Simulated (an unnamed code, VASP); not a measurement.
**Two plane-wave programs on Cu8O7**

```xyz
15
Lattice="4.6837 -3.4226 0.0000 4.6837 3.4226 0.0000 -0.8500 0.0000 5.0579" Properties=species:S:1:pos:R:3 pbc="T T T"
Cu    1.0749    0.9098    0.0984
Cu    0.6347   -0.8824    2.6076
Cu    3.5949    2.5400   -0.0588
Cu    3.0290    0.7710    2.5975
Cu    3.3852   -0.8055    0.0796
Cu    3.1574   -2.5113    2.4501
Cu    5.8829    0.7719   -0.0517
Cu    5.5328   -0.8056    2.4668
O     1.9885   -0.2722    1.4671
O     1.5090    0.1877    3.9254
O     4.4569    1.4671    1.2748
O     4.0302    1.7884    3.8022
O     4.4586   -1.7437    1.2735
O     6.9258   -0.2669    1.0796
O     6.5564    0.1876    3.6802
```

Alike in both runs: functional LDA; k mesh 3 × 3 × 3; occupations fermi-dirac, width 0.05 eV; no spin polarisation.

The unnamed code relaxed the structure, and its values are those at the end. VASP's run is a single point on that final structure, the one shown.

```csv
,VASP,unnamed code
version,VASP 6.6.1,unnamed code
potentials or method,"VASP PAW LDA potentials, release 64 (Cu, O)","scalar-relativistic, plane waves, PAW"
plane-wave cutoff (eV),520,420
valence electrons in the cell,130,194
```

|  | VASP | unnamed code | unnamed code less VASP |
| --- | --- | --- | --- |
| rms of the force components (eV/Å) | 0.032 | 0.008 | -0.0244 |

The unnamed code warns that its potentials were made for another functional, while VASP's fit it. LDA's correlation is that of Perdew and Zunger in VASP and of Perdew and Wang (1992) in the unnamed code. VASP's potentials hold 130 valence electrons a cell and the unnamed code's 194, so a difference there can come from the potentials and not from the codes.

The k mesh is coarse, so the values compare programs but aren't converged.

Run times:

- unnamed code: 18 s of wall time on 4 threads of an Intel Xeon 6975P-C (Granite Rapids), started by `dft run input.yaml --threads 4 --pin off --max-ram 10240MiB --backend cpu --events-out ev --progress --plain --runs-dir out`.

Each time is that of a single run on a host shared with other jobs, which can slow it. The unnamed code's time covers its whole relaxation, of 5 steps. The unnamed code was a development build. These times show the scale of the cost.
